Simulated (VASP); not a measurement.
Write the native input for VASP 6.6.1 that does the following.

| Item | Value |
| --- | --- |
| Task | single point |
| Functional | PBE |
| Potentials or basis | VASP PAW PBE potentials, release 64 (Co, Si) |
| Cutoff | 520 eV |
| k mesh | 8 × 8 × 8 |
| Occupations | gaussian, width 0.1 eV |
| Spin | no spin polarisation |
| Dipole correction | no |
| Further INCAR settings | ALGO = Normal; EDIFF = 1e-07; NBANDS = 36 |

The structure of CoSi lies in POSCAR:

```
CoSi
1.0
    4.4306292045      0.0000000000      0.0000000000
    0.0000000000      4.4306292045      0.0000000000
    0.0000000000      0.0000000000      4.4306292045
Co Si
4 4
Direct
    0.1450177737      0.1450177737      0.1450177737
    0.6450177737      0.3549822263      0.8549822263
    0.8549822263      0.6450177737      0.3549822263
    0.3549822263      0.8549822263      0.6450177737
    0.8431781638      0.8431781638      0.8431781638
    0.3431781638      0.6568218362      0.1568218362
    0.1568218362      0.3431781638      0.6568218362
    0.6568218362      0.1568218362      0.3431781638
```

The input as run:

INCAR

```
SYSTEM = CoSi
PREC = Accurate
ENCUT = 520
EDIFF = 1E-7
ISMEAR = 0
SIGMA = 0.1
LREAL = .False.
LASPH = .True.
NELM = 100
ALGO = Normal
ISIF = 2
LWAVE = .False.
LCHARG = .True.
GGA = PE
LELF = .True.
LVHAR = .True.
NBANDS = 36
```

KPOINTS

```
Automatic mesh
0
Gamma
  8 8 8
  0 0 0
```

Potentials or basis: VASP PAW PBE potentials, release 64 (Co, Si).

Launch:

```console
$ cat potpaw_PBE.64/Co/POTCAR potpaw_PBE.64/Si/POTCAR > POTCAR
$ mpirun -np 1 vasp_std > vasp.out
```

It gave:

```
Pressure               : -0.1 GPa
Band gap on the k mesh : zero (bands 26 and 27 overlap by 0.21 eV)
```

Caveat: the run has no spin polarisation.

Wall time 3.7 min on 1 thread of Intel Xeon 8259CL, with other jobs on the host, peak memory 0.27 GiB.
